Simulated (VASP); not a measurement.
CuW, 2 atoms in the cell. The structure is hexagonal, space group P-6m2 (No. 187). The conventional cell has a = 2.711 Å, b = 2.711 Å, c = 4.538 Å, α = 90.00°, β = 90.00°, γ = 120.00°. Cu (site symmetry -6m2) has 6 Cu at 2.71 Å and 6 W at 2.76 Å within 3.6 Å. Within 3.6 Å of W (site symmetry -6m2) lie 6 W at 2.71 Å and 6 Cu at 2.76 Å. 

```yaml
Program: VASP 6.6.1
Task: single point
Functional: PBE
Potentials_or_basis: VASP PAW PBE potentials, release 64 (Cu, W_sv)
Cutoff: 600 eV
k_mesh: 9 × 9 × 4
Occupations: gaussian, width 0.1 eV
Spin: no spin polarisation
Dipole_correction: no
Further_INCAR_settings: ALGO = Normal; EDIFF = 1e-06; NBANDS = 20
```

Potentials or basis: VASP PAW PBE potentials, release 64 (Cu, W_sv).

Command:

```bash
$ cat potpaw_PBE.64/Cu/POTCAR potpaw_PBE.64/W_sv/POTCAR > POTCAR
$ mpirun -np 1 vasp_std > vasp.out
```

Hardware: 1 thread of Intel Xeon 8481C, on a shared host.

Estimate the wall time of this run.

It took 22 s on 1 thread of Intel Xeon 8481C, with other jobs on the host, peak memory 0.17 GiB. Counts: scf iterations 17, k points 36.
